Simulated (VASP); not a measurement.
# In2WSe3 (P6/mmm) in VASP: a series of runs

The runs below take In2WSe3 through single point, with PBE.

Everything below comes from runs of VASP 6.6.1. Logs are shortened: lines on timing, memory, paths and dates and some standing lists are left out, and cuts for length are marked.

## 1. The cell of the first run

The structure is hexagonal, space group P6/mmm (No. 191). Conventional cell: a = 5.621 Å, b = 5.621 Å, c = 10.030 Å, α = 90.00°, β = 90.00°, γ = 120.00°. Within 3.7 Å of In (site symmetry 6mm) lie 1 W at 2.82 Å. Within 3.7 Å of W (site symmetry 6/mmm) lie 6 Se at 2.81 Å and 2 In at 2.82 Å. Within 3.7 Å of Se (site symmetry mmm) lie 4 Se at 2.81 Å and 2 W at 2.81 Å.

The cell was generated, and may not be a known phase.

## 2. Single point, PBE

INCAR

```
SYSTEM = In2WSe3
ALGO     = Normal         ! electronic algorithm
EDIFF    = 1E-6           ! SCF threshold, eV
ENCUT    = 500            ! plane-wave cutoff, eV
GGA      = PE             ! functional
GGA_COMPAT= .False.      
ISIF     = 2              ! what is computed and relaxed
ISMEAR   = 0              ! smearing method
LASPH    = .True.         ! aspherical terms in the spheres
LCHARG   = .True.         ! write CHGCAR
LELF     = .True.         ! ELF
LREAL    = .False.        ! projectors in reciprocal space
LVHAR    = .True.       
LWAVE    = .False.        ! write WAVECAR
NBANDS   = 38             ! bands
NELM     = 120            ! most SCF steps
PREC     = Accurate       ! precision mode
SIGMA    = 0.15           ! smearing width, eV
```

KPOINTS

```
k-points
0
Gamma
  3 3 2
  0 0 0
```

POSCAR

```
In2WSe3
1.0
    5.6214448865      0.0000000000      0.0000000000
   -2.8107224433      4.8683140777      0.0000000000
    0.0000000000      0.0000000000     10.0297023483
In W Se
2 1 3
Direct
    0.0000000000      0.0000000000      0.2808068677
    0.0000000000      0.0000000000      0.7191931323
    0.0000000000      0.0000000000      0.0000000000
    0.5000000000      0.0000000000      0.0000000000
    0.0000000000      0.5000000000      0.0000000000
    0.5000000000      0.5000000000      0.0000000000
```

Potentials or basis: VASP PAW PBE potentials, release 64 (In_d, W_sv, Se).

Run with:

```
cat potpaw_PBE.64/In_d/POTCAR potpaw_PBE.64/W_sv/POTCAR potpaw_PBE.64/Se/POTCAR > POTCAR
mpirun -np 1 vasp_std > vasp.out
```

OUTCAR:

```text
SYSTEM = In2WSe3
   EDIFF = 1E-6
   ENCUT = 500
   GGA = PE
   ISIF = 2
   ISMEAR = 0
   LASPH = .True.
   LREAL = .False.
   NELM = 120
   PREC = Accurate

 ion  position               nearest neighbor table
   1  0.000  0.000  0.281-   3 2.82
   2  0.000  0.000  0.719-   3 2.82
   3  0.000  0.000  0.000-   6 2.81   6 2.81   4 2.81   4 2.81   5 2.81   5 2.81   1 2.82   2 2.82

   4  0.500  0.000  0.000-   3 2.81   3 2.81
   5  0.000  0.500  0.000-   3 2.81   3 2.81
   6  0.500  0.500  0.000-   3 2.81   3 2.81

  LATTYP: Found a hexagonal cell.
 ALAT       =     5.6214448865
 C/A-ratio  =     1.7841858367

  Lattice vectors:

 A1 = (   5.6214448865,   0.0000000000,   0.0000000000)
 A2 = (  -2.8107224433,   4.8683140777,   0.0000000000)
 A3 = (   0.0000000000,   0.0000000000,  10.0297023483)

Analysis of symmetry for initial positions (statically):
=====================================================================
 Subroutine PRICEL returns:
 Original cell was already a primitive cell.

 Routine SETGRP: Setting up the symmetry group for a
 hexagonal supercell.

 Subroutine GETGRP returns: Found 24 space group operations
 (whereof 24 operations were pure point group operations)
 out of a pool of 24 trial point group operations.

The static configuration has the point symmetry D_6h.

Analysis of symmetry for dynamics (positions and initial velocities):
=====================================================================
 Subroutine PRICEL returns:
 Original cell was already a primitive cell.

 Routine SETGRP: Setting up the symmetry group for a
 hexagonal supercell.

 Subroutine GETGRP returns: Found 24 space group operations
 (whereof 24 operations were pure point group operations)
 out of a pool of 24 trial point group operations.

The dynamic configuration has the point symmetry D_6h.

 Subroutine INISYM returns: Found 24 space group operations
 (whereof 24 operations are pure point group operations),
 and found     1 'primitive' translations

----------------------------------------------------------------------------------------

                                     Primitive cell

  volume of cell :     274.4825

[... 75 lines left out ...]
   ENCUT  =  500.0 eV  36.75 Ry    6.06 a.u.  10.25 10.25 18.29*2*pi/ulx,y,z
   NELM   =    120;   NELMIN=  2; NELMDL= -5     # of ELM steps
   EDIFF  = 0.1E-05   stopping-criterion for ELM
   LREAL  =      F    real-space projection
   EDIFFG = 0.1E-04   stopping-criterion for IOM
   NSW    =      0    number of steps for IOM
   IBRION =     -1    ionic relax: 0-MD 1-quasi-New 2-CG
   NFREE  =      0    steps in history (QN), initial steepest desc. (CG)
   ISIF   =      2    stress and relaxation
   ISYM   =      2    0-nonsym 1-usesym 2-fastsym
   POTIM  = 0.5000    time-step for ionic-motion
   TEBEG  =    0.0;   TEEND  =   0.0 temperature during run
   PSTRESS=    0.0 pullay stress
   NELECT =      58.0000    total number of electrons
   NUPDOWN=      -1.0000    fix difference up-down
   EMIN   =  10.00;   EMAX   =-10.00  energy-range for DOS
   EFERMI =   0.00;   METHOD = LEGACY
   ISMEAR =     0;   SIGMA  =   0.15  broadening in eV -4-tet -1-fermi 0-gaus
   EFERMI_NEDOS =   21; number of points for ismear=-14 and -15
   IALGO  =     38    algorithm
   IMIX   =      4    mixing-type and parameters
     AMIX     =   0.40;   BMIX     =  1.00
     AMIX_MAG =   1.60;   BMIX_MAG =  1.00
  volume/ion in A,a.u.               =      45.75       308.72
  Fermi-wavevector in a.u.,A,eV,Ry     =   0.975093  1.842658 12.936501  0.950806
  Thomas-Fermi vector in A             =   2.105605
   LORBIT       =      0    0 simple, 1 ext, 2 COOP (PROOUT), +10 PAW based schemes
   GGA     = PE    functional components
   LHFCALC =     F    Hartree Fock is set to
   AEXX    =    0.0000 exact exchange contribution
   IVDW    =     0    specifies the selected vdW correction
   LEPSILON=     F    determine dielectric tensor
   LRPA    =     F    only Hartree local field effects (RPA)
 non-spin polarized calculation
 Gauss-broadening in eV      SIGMA  =   0.15
  energy-cutoff  :      500.00
  volume of cell :      274.48
 maximum number of plane-waves:      7002
 NGX is ok and might be reduce to    42
   NGX = 21   NGY = 21   NGZ = 37

 number of electron      58.0000004 magnetization

 Free energy of the ion-electron system (eV)
  ---------------------------------------------------
  ext. energy  EPLUGINS =         0.00000000
  ---------------------------------------------------
  free energy    TOTEN  =       -23.22887604 eV

  energy without entropy =      -23.07223272  energy(sigma->0) =      -23.15055438

 E-fermi :   1.8558     XC(G=0):  -6.6828

 val. band max:        1.8083488167   @ k =   0.0000   0.0000   0.5000
 cond. band min:       1.9116685852   @ k =   0.3333   0.0000   0.5000
 fundamental gap:      0.1033197685
 Fermi energy:         1.8558284772

 k-point     1 :       0.0000    0.0000    0.0000
  band No.  band energies     occupation
      1     -72.6451      2.00000
      2     -36.9006      2.00000
      3     -36.9006      2.00000
      4     -36.6866      2.00000
      5     -13.4433      2.00000
      6     -13.3233      2.00000
[... 235 lines left out ...]
     37       4.2210      0.00000
     38       4.2210      0.00000

------------------------ aborting loop because EDIFF is reached ----------------------------------------

  FORCE on cell =-STRESS in cart. coord.  units (eV):
  Direction    XX          YY          ZZ          XY          YZ          ZX
  --------------------------------------------------------------------------------------
  -------------------------------------------------------------------------------------
  Total        0.1076697      0.1076697      0.1966854     -0.0000000      0.0000000      0.0000000
  in kB        0.6284771      0.6284771      1.1480693     -0.0000000      0.0000000      0.0000000
  external PRESSURE =       0.8016745 kB  Pullay stress =       0.0000000 kB

 VOLUME and BASIS-vectors are now :
 -----------------------------------------------------------------------------
  energy-cutoff  :      500.00
  volume of cell :      274.48
      direct lattice vectors                 reciprocal lattice vectors
     5.621444886  0.000000000  0.000000000     0.177890208  0.102704959  0.000000000
    -2.810722443  4.868314078  0.000000000     0.000000000  0.205409919  0.000000000
     0.000000000  0.000000000 10.029702348     0.000000000  0.000000000  0.099703856

 POSITION                                       TOTAL-FORCE (eV/Angst)
 -----------------------------------------------------------------------------------
      0.00000      0.00000      2.81641         0.000000      0.000000      0.017727
      0.00000      0.00000      7.21329        -0.000000     -0.000000     -0.017727
      0.00000      0.00000      0.00000        -0.000000      0.000000      0.000000
      2.81072      0.00000      0.00000        -0.000000      0.000000      0.000000
     -1.40536      2.43416      0.00000        -0.000000      0.000000      0.000000
      1.40536      2.43416      0.00000        -0.000000      0.000000      0.000000
 -----------------------------------------------------------------------------------
    total drift:                                0.000000     -0.000000     -0.000000

  FREE ENERGIE OF THE ION-ELECTRON SYSTEM (eV)
  ---------------------------------------------------
  free  energy   TOTEN  =       -23.2288760382 eV

  energy  without entropy=      -23.0722327189  energy(sigma->0) =      -23.15055438
```

OSZICAR:

```text
N       E                     dE             d eps       ncg     rms          rms(c)
DAV:   1     0.516776195710E+03    0.51678E+03   -0.25267E+04   472   0.141E+03
DAV:   2     0.433251514324E+02   -0.47345E+03   -0.46031E+03   470   0.370E+02
DAV:   3    -0.201658758194E+02   -0.63491E+02   -0.60689E+02   586   0.142E+02
[... 11 lines left out ...]
DAV:  15    -0.232288490551E+02   -0.13035E-03   -0.15569E-04   480   0.532E-02    0.147E-02
DAV:  16    -0.232288718388E+02   -0.22784E-04   -0.32517E-05   430   0.205E-02    0.458E-03
DAV:  17    -0.232288748345E+02   -0.29957E-05   -0.38204E-06   438   0.705E-03    0.494E-03
DAV:  18    -0.232288758692E+02   -0.10347E-05   -0.17533E-06   370   0.494E-03    0.114E-03
DAV:  19    -0.232288760382E+02   -0.16898E-06   -0.32616E-07   316   0.296E-03
   1 F= -.23228876E+02 E0= -.23150554E+02  d E =-.156643E+00
```

stdout:

```text
POSCAR found type information on POSCAR InW Se
 POSCAR found :  3 types and       6 ions
 scaLAPACK will be used
 LDA part: xc-table for (Slater+PW92), standard interpolation
 POSCAR, INCAR and KPOINTS ok, starting setup
 FFT: planning ... GRIDC
 FFT: planning ... GRID_SOFT
 FFT: planning ... GRID
 WAVECAR not read
 entering main loop
```

It took 1.8 min on 1 thread of Intel Xeon (Emerald Rapids), shared host; peak memory 0.4 GiB.

Results:

- Free energy: -23.2289 eV
- Pressure: 0.1 GPa
- Largest force: 0.018 eV/Å
- Band gap on the k mesh: zero (bands 29 and 30 overlap by 0.28 eV)

Forces in eV/Å, atoms in the order of the input:
```
In   0.000  0.000  0.018
In   0.000  0.000 -0.018
W    0.000  0.000  0.000
Se   0.000  0.000  0.000
Se   0.000  0.000  0.000
Se   0.000  0.000  0.000
```

Caveat: the k points lie up to 0.43 Å⁻¹ apart; spin-orbit coupling is left out, which moves the levels of the heavy elements.

## 3. Single point, PBE

This run uses another cell than the first one, of 22.91 Å³/atom.

INCAR

```
  PREC = Accurate
  ENCUT = 500
  EDIFF = 1E-6
  ISMEAR = 0
  SIGMA = 0.15
  LREAL = F
  LASPH = T
  NELM = 120
  ALGO = Normal
  ISIF = 2
  LWAVE = F
  LCHARG = T
  GGA = PE
  LELF = T
  LVHAR = T
  NBANDS = 38
  GGA_COMPAT = F
```

KPOINTS

```
Automatic mesh
0
Gamma
  2 2 3
```

POSCAR

```
In2WSe3
1.0
    5.4547826715      0.0000000025      0.0000000000
   -2.7273913379      4.7239803644      0.0000000000
    0.0000000000      0.0000000000      5.3353815641
In W Se
2 1 3
Direct
    0.3333333333      0.6666666667      0.0000000000
    0.6666666667      0.3333333333      0.0000000000
    0.0000000000      0.0000000000      0.0000000000
    0.5000000000      0.0000000000      0.5000000000
    0.5000000000      0.5000000000      0.5000000000
    0.0000000000      0.5000000000      0.5000000000
```

Potentials or basis: VASP PAW PBE potentials, release 64 (In_d, W_sv, Se).

Run with:

```
cat potpaw_PBE.64/In_d/POTCAR potpaw_PBE.64/W_sv/POTCAR potpaw_PBE.64/Se/POTCAR > POTCAR
mpirun -np 1 vasp_std > vasp.out
```

Wall time 26 s (1 thread of Intel Xeon 8481C, shared host); peak memory 0.24 GiB.

It converged, with:

| Item | Value |
| --- | --- |
| Free energy | -23.1461 eV |
| Pressure | 0.1 GPa |
| Band gap on the k mesh | zero (bands 29 and 30 overlap by 0.17 eV) |

Levels at points of the mesh, in eV from the Fermi level:
| k point | band 26 | band 27 | band 28 | band 29 | band 30 | band 31 | band 32 | band 33 |
| --- | --- | --- | --- | --- | --- | --- | --- | --- |
| (0.00, 0.00, 0.00) | -1.25 | -0.83 | -0.38 | -0.38 | -0.06 | 2.05 | 2.06 | 2.83 |
| (0.50, 0.00, 0.00) | -1.75 | -1.72 | -0.99 | -0.24 | -0.01 | 0.32 | 0.35 | 0.41 |

Caveat: the k points lie up to 0.67 Å⁻¹ apart; spin-orbit coupling is left out, which moves the levels of the heavy elements.

## 4. Single point, PBE

This run uses another cell than the first one, of 27.11 Å³/atom.

INCAR

```
SYSTEM = In2WSe3
PREC = Accurate ; ENCUT = 500
EDIFF = 1E-6 ; ISMEAR = 0
SIGMA = 0.15 ; LREAL = .False.
LASPH = .True. ; NELM = 120
ALGO = Normal ; ISIF = 2
LWAVE = .False. ; LCHARG = .False.
GGA = PE ; NBANDS = 38
GGA_COMPAT = .False.
```

KPOINTS

```
Automatic mesh
0
Gamma
  2 2 3
  0 0 0
```

POSCAR

```
In2WSe3
1.0
    7.1487708922     -0.0000000031      0.0000000000
   -3.5743854434      6.1910172000      0.0000000000
    0.0000000000      0.0000000000      3.6747195706
In W Se
2 1 3
Direct
    0.6666666667      0.3333333333      0.5000000000
    0.3333333333      0.6666666667      0.5000000000
    0.0000000000      0.0000000000      0.5000000000
    0.0000000000      0.5000000000      0.0000000000
    0.5000000000      0.5000000000      0.0000000000
    0.5000000000      0.0000000000      0.0000000000
```

Potentials or basis: VASP PAW PBE potentials, release 64 (In_d, W_sv, Se).

Run with:

```
cat potpaw_PBE.64/In_d/POTCAR potpaw_PBE.64/W_sv/POTCAR potpaw_PBE.64/Se/POTCAR > POTCAR
mpirun -np 1 vasp_std > vasp.out
```

OUTCAR:

```text
SYSTEM = In2WSe3
   PREC = Accurate
   ENCUT = 500
   EDIFF = 1E-6
   ISMEAR = 0
   LREAL = .False.
   LASPH = .True.
   NELM = 120
   ISIF = 2
   GGA = PE

 ion  position               nearest neighbor table
   1  0.667  0.333  0.500-   6 2.76   6 2.76   4 2.76   4 2.76   5 2.76   5 2.76
   2  0.333  0.667  0.500-   6 2.76   6 2.76   4 2.76   4 2.76   5 2.76   5 2.76
   3  0.000  0.000  0.500-
   4  0.000  0.500  0.000-   1 2.76   2 2.76   1 2.76   2 2.76
   5  0.500  0.500  0.000-   1 2.76   2 2.76   1 2.76   2 2.76
   6  0.500  0.000  0.000-   1 2.76   2 2.76   1 2.76   2 2.76

  LATTYP: Found a hexagonal cell.
 ALAT       =     7.1487708922
 C/A-ratio  =     0.5140351574

  Lattice vectors:

 A1 = (   7.1487708922,  -0.0000000031,   0.0000000000)
 A2 = (  -3.5743854434,   6.1910172000,   0.0000000000)
 A3 = (   0.0000000000,   0.0000000000,   3.6747195706)

Analysis of symmetry for initial positions (statically):
=====================================================================
 Subroutine PRICEL returns:
 Original cell was already a primitive cell.

 Routine SETGRP: Setting up the symmetry group for a
 hexagonal supercell.

 Subroutine GETGRP returns: Found 24 space group operations
 (whereof 24 operations were pure point group operations)
 out of a pool of 24 trial point group operations.

The static configuration has the point symmetry D_6h.

Analysis of symmetry for dynamics (positions and initial velocities):
=====================================================================
 Subroutine PRICEL returns:
 Original cell was already a primitive cell.

 Routine SETGRP: Setting up the symmetry group for a
 hexagonal supercell.

 Subroutine GETGRP returns: Found 24 space group operations
 (whereof 24 operations were pure point group operations)
 out of a pool of 24 trial point group operations.

The dynamic configuration has the point symmetry D_6h.

[... 106 lines left out ...]
  volume/ion in A,a.u.               =      27.11       182.92
  Fermi-wavevector in a.u.,A,eV,Ry     =   1.160945  2.193868 18.337840  1.347793
  Thomas-Fermi vector in A             =   2.297522
   LORBIT       =      0    0 simple, 1 ext, 2 COOP (PROOUT), +10 PAW based schemes
   GGA     = PE    functional components
   LHFCALC =     F    Hartree Fock is set to
   AEXX    =    0.0000 exact exchange contribution
   IVDW    =     0    specifies the selected vdW correction
   LEPSILON=     F    determine dielectric tensor
   LRPA    =     F    only Hartree local field effects (RPA)
 non-spin polarized calculation
 Gauss-broadening in eV      SIGMA  =   0.15
  energy-cutoff  :      500.00
  volume of cell :      162.64
 maximum number of plane-waves:      4132
 NGX is ok and might be reduce to    54
   NGX = 27   NGY = 27   NGZ = 13

 number of electron      57.9999989 magnetization

 Free energy of the ion-electron system (eV)
  ---------------------------------------------------
  ext. energy  EPLUGINS =         0.00000000
  ---------------------------------------------------
  free energy    TOTEN  =       -20.58021589 eV

  energy without entropy =      -20.42219263  energy(sigma->0) =      -20.50120426

 E-fermi :   4.6136     XC(G=0):  -9.6158

 val. band max:        4.5647106329   @ k =   0.5000  -0.0000   0.3333
 cond. band min:       4.6383358619   @ k =   0.0000   0.0000   0.3333
 fundamental gap:      0.0736252290
 Fermi energy:         4.6136183851

 k-point     1 :       0.0000    0.0000    0.0000
  band No.  band energies     occupation
      1     -70.2367      2.00000
      2     -34.3801      2.00000
      3     -34.3006      2.00000
      4     -34.3006      2.00000
      5     -10.2684      2.00000
      6     -10.2514      2.00000
[... 153 lines left out ...]
     37       8.5556      0.00000
     38       8.8982      0.00000

------------------------ aborting loop because EDIFF is reached ----------------------------------------

  FORCE on cell =-STRESS in cart. coord.  units (eV):
  Direction    XX          YY          ZZ          XY          YZ          ZX
  --------------------------------------------------------------------------------------
  -------------------------------------------------------------------------------------
  Total        0.0059582      0.0059582      0.2244394      0.0000000     -0.0000000      0.0000000
  in kB        0.0586956      0.0586956      2.2110169      0.0000000     -0.0000000      0.0000000
  external PRESSURE =       0.7761360 kB  Pullay stress =       0.0000000 kB

 VOLUME and BASIS-vectors are now :
 -----------------------------------------------------------------------------
  energy-cutoff  :      500.00
  volume of cell :      162.64
      direct lattice vectors                 reciprocal lattice vectors
     7.148770892 -0.000000003  0.000000000     0.139884186  0.080762173  0.000000000
    -3.574385443  6.191017200  0.000000000     0.000000000  0.161524345  0.000000000
     0.000000000  0.000000000  3.674719571     0.000000000  0.000000000  0.272129609

 POSITION                                       TOTAL-FORCE (eV/Angst)
 -----------------------------------------------------------------------------------
      3.57439      2.06367      1.83736         0.000000      0.000000     -0.000000
      0.00000      4.12734      1.83736        -0.000000      0.000000      0.000000
      0.00000      0.00000      1.83736         0.000000      0.000000      0.000000
     -1.78719      3.09551      0.00000         0.000000      0.000000      0.000000
      1.78719      3.09551      0.00000        -0.000000      0.000000      0.000000
      3.57439     -0.00000      0.00000         0.000000      0.000000      0.000000
 -----------------------------------------------------------------------------------
    total drift:                                0.000000      0.000000      0.000000

  FREE ENERGIE OF THE ION-ELECTRON SYSTEM (eV)
  ---------------------------------------------------
  free  energy   TOTEN  =       -20.5802158887 eV

  energy  without entropy=      -20.4221926274  energy(sigma->0) =      -20.50120426
```

stdout:

```text
POSCAR found type information on POSCAR InW Se
 POSCAR found :  3 types and       6 ions
 scaLAPACK will be used
 LDA part: xc-table for (Slater+PW92), standard interpolation
 POSCAR, INCAR and KPOINTS ok, starting setup
 FFT: planning ... GRIDC
 FFT: planning ... GRID_SOFT
 FFT: planning ... GRID
 WAVECAR not read
 entering main loop
```

Run time: 41 s. Hardware: 1 thread of Intel Xeon 8481C, shared host; peak memory 0.27 GiB.

Results:

* Free energy: -20.5802 eV
* Pressure: 0.1 GPa
* Band gap on the k mesh: zero (bands 29 and 30 overlap by 0.55 eV)

Stress tensor (GPa, compression positive):
```
0.01 0.00 0.00
0.00 0.01 0.00
0.00 0.00 0.22
```

Caveat: the k points lie up to 0.57 Å⁻¹ apart, too coarse for converged energies and pressures of a metal; spin-orbit coupling is left out, which moves the levels of the heavy elements.

[end of part 1 of 2]

The gap in the log of VASP goes by the Fermi energy; the results here count the filled bands.